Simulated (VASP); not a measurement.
SrB8, 9 atoms in the cell. It takes space group P-3m1 (No. 164, trigonal). The conventional cell has a = 5.770 Å, b = 5.770 Å, c = 4.903 Å, α = 90.00°, β = 90.00°, γ = 120.00°. Sr (site symmetry -3m) has 18 B at 2.90 to 3.94 Å within 4.0 Å. B (site symmetry 3m) has 3 B at 1.68 Å within 2.2 Å. Within 2.2 Å of B (site symmetry m) lie 3 B at 1.67 to 1.68 Å. 

```yaml
Program: VASP 6.6.1
Task: relaxation of cell and atoms
Functional: PBE
Dispersion: D3(BJ)
Potentials_or_basis: VASP PAW PBE potentials, release 64 (Sr_sv, B)
Cutoff: 600 eV
k_mesh: 12 × 12 × 8
Occupations: gaussian, width 0.1 eV
Spin: no spin polarisation
Dipole_correction: no
Further_INCAR_settings: ALGO = Fast; EDIFF = 1e-06; IBRION = 2; EDIFFG = -0.01; NSW = 100; ISIF = 3
```

Potentials or basis: VASP PAW PBE potentials, release 64 (Sr_sv, B).

Run with:

```bash
$ cat potpaw_PBE.64/Sr_sv/POTCAR potpaw_PBE.64/B/POTCAR > POTCAR
$ mpirun -np 1 vasp_std > vasp.out
```

Hardware: 1 thread of Oxide Virtual Turin-like Processor, with other jobs on the host.

Question: How long does it take, and how much memory?

Answer: It took 65 min on 1 thread of Oxide Virtual Turin-like Processor (shared host), peak memory 0.6 GiB. Counts: scf iterations 76, k points 131, ion steps 10.
